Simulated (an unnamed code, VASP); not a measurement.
## Two plane-wave programs on SnO

```
Sn O
1.0
     0.00000    2.23228    2.23228
     2.23228    0.00000    2.23228
     2.23228    2.23228    0.00000
Sn O
1 1
Direct
  0.00000 0.00000 0.00000
  0.50000 0.50000 0.50000
```

Alike in both runs: task relaxation of cell and atoms; functional PBE; k mesh 14 × 14 × 14; occupations fermi-dirac, width 0.03 eV; no spin polarisation.

|  | VASP | unnamed code |
| --- | --- | --- |
| version | VASP 6.6.1 | unnamed code |
| potentials or method | VASP PAW PBE potentials, release 64 (Sn_d, O) | PAW with the unnamed code's default frozen-core files, scalar-relativistic |
| plane-wave cutoff (eV) | 600 | 420 |
| valence electrons in the cell | 20 | 20 |

The unnamed code gave:

* relaxed volume (Å³/atom): 16.76
* relaxed cell length with the largest relative difference (Å): 3.619

Question: What did VASP give for the same quantities?

Answer: Relaxed volume (Å³/atom): 16.66; relaxed cell length with the largest relative difference (Å): 3.612.

Noted on VASP's run: the volume moved by over 15 %.
